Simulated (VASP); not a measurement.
A run of VASP 6.6.1 is set up as follows.

POSCAR

```
Ir
1.0
    2.6387635240      0.0000000000      0.0000000000
   -1.3193817620      2.2852362464      0.0000000000
    0.0000000000      0.0000000000      2.5809976697
Ir
1
Direct
    0.0000000000      0.0000000000      0.0000000000
```

The input INCAR.step1:

```
SYSTEM = Ir
PREC = Accurate
ENCUT = 520
ISMEAR = 0
SIGMA = 0.1
LREAL = .False.
LASPH = .True.
NELM = 100
NBANDS = 10
GGA = PE
ALGO = Normal
EDIFF = 1E-4
LWAVE = .True.
LCHARG = .False.
```

Contents of INCAR.step2:

```
SYSTEM = Ir
PREC = Accurate
ENCUT = 520
EDIFF = 1E-7
ISMEAR = 0
SIGMA = 0.1
LREAL = .False.
LASPH = .True.
NELM = 100
ALGO = Normal
ISIF = 2
LWAVE = .False.
LCHARG = .False.
METAGGA = R2SCAN
LMIXTAU = .True.
NBANDS = 10
ISTART = 1
```

The input KPOINTS:

```
regular mesh
0
Gamma
  24 24 22
  0 0 0
```

Potentials or basis: VASP PAW PBE potentials, release 64 (Ir).

Command:

```sh
$ cat potpaw_PBE.64/Ir/POTCAR > POTCAR
$ cp INCAR.step1 INCAR
$ mpirun -np 1 vasp_std > vasp.out
$ cp INCAR.step2 INCAR
$ mpirun -np 1 vasp_std > vasp.out
```

Question: Predict the pressure.

Answer: 1.9 GPa.

Question: What does it give for the band gap on the k mesh?

Answer: Zero (an odd number of electrons rules out a gap without spin polarisation).

Stress tensor (GPa, compression positive):
```
1.97 0.00 0.00
0.00 1.97 0.00
0.00 0.00 1.70
```

Caveat: the PAW data sets were made with another functional, which shifts forces and pressure a little; spin-orbit coupling is left out, which moves the levels of the heavy elements.

Run time: the r2SCAN single point behind this took 4.8 min of wall time on one MPI rank of AMD EPYC 7R13. The host was shared, so the time is rough.
